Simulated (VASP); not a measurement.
NiO, 4 atoms in the cell. The typed cell holds 4 atoms: a = 2.951 Å, b = 2.951 Å, c = 5.897 Å, α = 59.98°, β = 59.98°, γ = 60.00°. 

| Item | Value |
| --- | --- |
| Program | VASP 6.6.1 |
| Task | single point |
| Functional | PBE |
| Potentials or basis | VASP PAW PBE potentials, release 64 (Ni, O) |
| Cutoff | 520 eV |
| k mesh | 10 × 10 × 5 |
| Occupations | gaussian, width 0.05 eV |
| Spin | collinear spin, antiferromagnetic start |
| Starting moments | [1.83, -1.83, 0.0, 0.0] μB |
| Hubbard terms | Ni d U = 6.2 eV |
| Dipole correction | no |
| Further INCAR settings | ALGO = Normal; EDIFF = 1e-06; NBANDS = 28 |

Potentials or basis: VASP PAW PBE potentials, release 64 (Ni, O).

Run with:

```console
$ cat potpaw_PBE.64/Ni/POTCAR potpaw_PBE.64/O/POTCAR > POTCAR
$ mpirun -np 1 vasp_std > vasp.out
```

Hardware: 1 thread of Intel(R) Xeon(R) 6975P-C (Granite Rapids), on a shared host.

Task: Estimate the wall time of this run.

Result: It took 78 s on 1 thread of Intel(R) Xeon(R) 6975P-C (Granite Rapids) (shared host), peak memory 0.24 GiB. Counts: scf iterations 17, k points 58.
